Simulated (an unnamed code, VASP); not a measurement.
# One calculation of Al2SbP, two programs

Contents of POSCAR:

```
Al2SbP
1.0
    4.1137897787      0.0000000000      0.0000000000
    0.0000000000      4.1137897787      0.0000000000
    0.0000000000      0.0000000000      5.8326218021
P Al Sb
1 2 1
Direct
    0.0000000000      0.0000000000      0.0000000000
    0.0000000000      0.5000000000      0.7775894587
    0.5000000000      0.0000000000      0.2224105413
    0.5000000000      0.5000000000      0.5000000000
```

Contents of INCAR.step1:

```
ALGO = Normal
EDIFF = 1E-5
ENCUT = 520
GGA = PE
ISIF = 2
ISMEAR = 0
LASPH = True
LCHARG = False
LREAL = False
LWAVE = True
NBANDS = 16
NELM = 60
PREC = Accurate
SIGMA = 0.01
```

Contents of INCAR.step2:

```
AEXX = 0.25
ALGO = Normal
EDIFF = 1E-6
ENCUT = 520
GGA = PE
ISIF = 2
ISMEAR = 0
ISTART = 1
LASPH = True
LCHARG = False
LHFCALC = True
LREAL = False
LWAVE = False
NBANDS = 16
NELM = 60
PREC = Accurate
PRECFOCK = Normal
SIGMA = 0.01
```

File KPOINTS:

```
k-points
0
Gamma
  4 4 4
```

Input for the unnamed code:

```yaml
crystal:
  lattice:
    - [4.1137897787, 0.0, 0.0]
    - [0.0, 4.1137897787, 0.0]
    - [0.0, 0.0, 5.8326218021]
  atoms:
    - { symbol: P, position: [0.0, 0.0, 0.0] }
    - { symbol: Al, position: [0.0, 0.5, 0.7775894587] }
    - { symbol: Sb, position: [0.5, 0.5, 0.5] }
    - { symbol: Al, position: [0.5, 0.0, 0.2224105413] }
kpoints:
  mp_grid: { grid: [4, 4, 4] }
  band_path:
    path:
      - [0.0, 0.0, 0.0]
      - [0.0, 0.5, 0.0]
      - [0.5, 0.5, 0.0]
      - [0.0, 0.0, 0.5]
      - [0.0, 0.5, 0.5]
      - [0.5, 0.5, 0.5]
    npoints: 1
hamiltonian:
  xc: pbe0
scf:
  occupations: { method: fixed }
  n_extra_bands: 5
output:
  forces: true
  stress: true
  eigenvalues: true
```

Alike in both runs: task single point; functional PBE0; k mesh 4 × 4 × 4; no spin polarisation.

```csv
,VASP,unnamed code
version,VASP 6.6.1,unnamed code
potentials or method,"VASP PAW PBE potentials, release 64 (P, Al, Sb)","plane waves, PAW"
plane-wave cutoff (eV),520,420
occupations,"gaussian, width 0.01 eV",fixed
valence electrons in the cell,16,26
```

|  | VASP | unnamed code | unnamed code less VASP |
| --- | --- | --- | --- |
| gap on the k mesh at the Fermi level (eV) | 1.97 | 1.92 | -0.052 |
| pressure (GPa) | -0.6 | -0.2 | +0.41 |
| rms of the force components (eV/Å) | 0.023 | 0.006 | -0.0169 |

VASP's potentials hold 16 valence electrons a cell and the unnamed code's 26, so a difference there can come from the potentials and not from the codes. The unnamed code's warnings: stress exchange threshold loose, stress scf threshold loose.

Neither program's run includes spin-orbit coupling.

Time and hardware:

- unnamed code: 38 s of wall time on 2 threads (processor not recorded), started by `dft run input.yaml --threads 2 --pin off --max-ram 2211MiB --backend cpu --events-out ev --progress --plain --runs-dir out`.

Each time is that of a single run on a shared host, so it is rough. A time includes anything else that the run computed. The unnamed code was a development build. These times show the scale of the cost.
